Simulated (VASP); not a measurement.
## SiRu: single point with PBE+D3(BJ)

Crystal: SiRu.

```xyz
2
Lattice="2.9161 0.0000 0.0000 0.0000 2.9161 0.0000 0.0000 0.0000 2.9161" Properties=species:S:1:pos:R:3 pbc="T T T"
Si    1.4581    1.4581    1.4581
Ru    0.0000    0.0000    0.0000
```

```json
{
  "Program": "VASP 6.6.1",
  "Task": "single point",
  "Functional": "PBE",
  "Dispersion": "D3(BJ)",
  "Potentials or basis": "VASP PAW PBE potentials, release 64 (Si, Ru_pv)",
  "Cutoff": "500 eV",
  "k mesh": "6 × 6 × 6",
  "Occupations": "gaussian, width 0.1 eV",
  "Spin": "no spin polarisation",
  "Dipole correction": "no",
  "Further INCAR settings": "ALGO = Normal; EDIFF = 1e-06; NBANDS = 16"
}
```

```
Pressure                   : -1.9 GPa
Band gap on the k mesh     : zero (bands 9 and 10 overlap by 0.29 eV)
Dispersion energy per atom : -0.588 eV
```

Levels at points of the mesh, in eV from the Fermi level:
```csv
k point,band 5,band 6,band 7,band 8,band 9,band 10,band 11,band 12,band 13,band 14
"(0.00, 0.00, 0.00)",-5.65,-5.65,-1.42,-1.42,-1.42,2.18,2.18,2.18,8.94,8.94
"(0.50, 0.00, 0.00)",-8.81,-4.67,-3.85,-3.85,-1.09,0.66,4.96,8.42,8.42,8.95
"(0.50, 0.50, 0.00)",-5.05,-4.73,-4.73,-3.00,-3.00,0.16,2.81,3.96,5.51,10.45
"(0.50, 0.50, 0.50)",-7.61,-7.61,-3.67,0.26,0.26,2.32,2.32,2.32,5.95,5.95
```

It took 10 s on 1 thread of Intel Xeon 8259CL, on a shared host, peak memory 0.15 GiB.
